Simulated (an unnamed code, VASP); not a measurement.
**One calculation of Ca, two programs**

```
Ca
1.0
     6.36232    0.00000    0.00000
    -3.18116    5.50993    0.00000
     0.00000    0.00000    3.79760
Ca
3
Direct
  0.00000 0.00000 0.00000
  0.33333 0.66667 0.50000
  0.66667 0.33333 0.50000
```

Alike in both runs: task single point; functional PBEsol; k mesh 7 × 7 × 10; occupations fermi-dirac, width 0.1 eV; no spin polarisation.

```csv
,VASP,unnamed code
version,VASP 6.6.1,unnamed code
potentials or method,"VASP PAW PBE potentials, release 64 (Ca_sv)","plane waves (420 eV) with PAW, scalar-relativistic"
plane-wave cutoff (eV),520,420
valence electrons in the cell,30,30
```

```csv
,VASP,unnamed code,unnamed code less VASP
pressure (GPa),-1.2,-1.2,-0.01
"traceless stress, the component that is largest in VASP (GPa)",0.08,0.08,+0.001
```

VASP's potentials were made for PBE, not for PBEsol, and the unnamed code warns of the same on its side. The functional is the same, so the differences come from potentials, cutoffs and numerics.
